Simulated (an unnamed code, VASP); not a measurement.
**Two plane-wave programs on GaN**

The input POSCAR:

```
GaN
1.0
    3.1681333064      0.0000000000      0.0000000000
   -1.5840666532      2.7436839260      0.0000000000
    0.0000000000      0.0000000000     10.2168655440
Ga N
4 4
Direct
    0.0000000000      0.0000000000      0.7858680000
    0.6666666667      0.3333333333      0.0373490000
    0.3333333333      0.6666666667      0.5373490000
    0.0000000000      0.0000000000      0.2858680000
    0.0000000000      0.0000000000      0.0930380000
    0.6666666667      0.3333333333      0.3437450000
    0.0000000000      0.0000000000      0.5930380000
    0.3333333333      0.6666666667      0.8437450000
```

INCAR.step1

```
PREC = Accurate
ENCUT = 520
ISMEAR = -1
SIGMA = 0.05
LREAL = F
LASPH = T
NELM = 100
NBANDS = 46
GGA = PE
ALGO = Normal
EDIFF = 1E-4
LWAVE = T
LCHARG = F
```

File INCAR.step2:

```
PREC = Accurate
ENCUT = 520
EDIFF = 1E-6
ISMEAR = -1
SIGMA = 0.05
LREAL = F
LASPH = T
NELM = 100
ALGO = Normal
ISIF = 2
LWAVE = F
LCHARG = F
METAGGA = R2SCAN
LMIXTAU = T
NBANDS = 46
ISTART = 1
```

Contents of KPOINTS:

```
regular mesh
0
Gamma
  10 10 3
```

The input input.yaml:

```yaml
crystal:
  lattice:
    - [3.1681333064, 0.0, 0.0]
    - [-1.5840666532, 2.743683926, 0.0]
    - [0.0, 0.0, 10.216865544]
  atoms:
    - { symbol: Ga, position: [0.0, 0.0, 0.785868] }
    - { symbol: Ga, position: [0.6666666667, 0.3333333333, 0.037349] }
    - { symbol: Ga, position: [0.3333333333, 0.6666666667, 0.537349] }
    - { symbol: Ga, position: [0.0, 0.0, 0.285868] }
    - { symbol: "N", position: [0.0, 0.0, 0.093038] }
    - { symbol: "N", position: [0.6666666667, 0.3333333333, 0.343745] }
    - { symbol: "N", position: [0.0, 0.0, 0.593038] }
    - { symbol: "N", position: [0.3333333333, 0.6666666667, 0.843745] }
hamiltonian:
  xc: r2scan
  pseudopotentials: { kind: paw }
kpoints:
  mp_grid: { grid: [10, 10, 3] }
scf:
  occupations: { method: fermi_dirac, width: 0.05 }
output:
  forces: true
  stress: true
  eigenvalues: true
  write_density: true
  write_potential: true
  elf: true
  volumetric_format: npy
```

Alike in both runs: task single point; functional r2SCAN; k mesh 10 × 10 × 3; occupations fermi-dirac, width 0.05 eV; no spin polarisation.

```csv
,VASP,unnamed code
version,VASP 6.6.1,unnamed code
potentials or method,"VASP PAW PBE potentials, release 64 (Ga_d, N)",unnamed-code PAW
plane-wave cutoff (eV),520,500
valence electrons in the cell,72,72
```

```csv
,VASP,unnamed code,unnamed code less VASP
gap on the k mesh at the Fermi level (eV),1.53,1.53,+0.003
least direct gap on the mesh (eV),1.53,1.53,+0.003
pressure (GPa),2.2,1.0,-1.15
"traceless stress, the component that is largest in VASP (GPa)",4.27,4.82,+0.552
rms of the force components (eV/Å),0.188,0.167,-0.0203
```

VASP's potentials were made for PBE, not for r2SCAN. Atom by atom the forces differ by 0.025 eV/Å (rms over components).

Noted on the unnamed code's run: odd divisions of the mesh miss points on the zone boundary, where band edges often lie, so the gap on the mesh can be too wide.

Cost of the runs:

|  | VASP | unnamed code |
| --- | --- | --- |
| wall time | not given | 10 s |
| run on | 1 core | 4 threads |
| processor | AMD EPYC 9R45 (Zen 5) | Arm Neoverse V1 |
| launch command | `mpirun -np 1 vasp_std > vasp.out` | `dft run input.yaml --threads 4 --pin off --max-ram 11264MiB --backend cpu --events-out ev --progress --plain --runs-dir out` |

Each time is that of a single run on a host shared with other jobs, which can slow it. A run may also have computed things that aren't shown. The unnamed code was a development build.
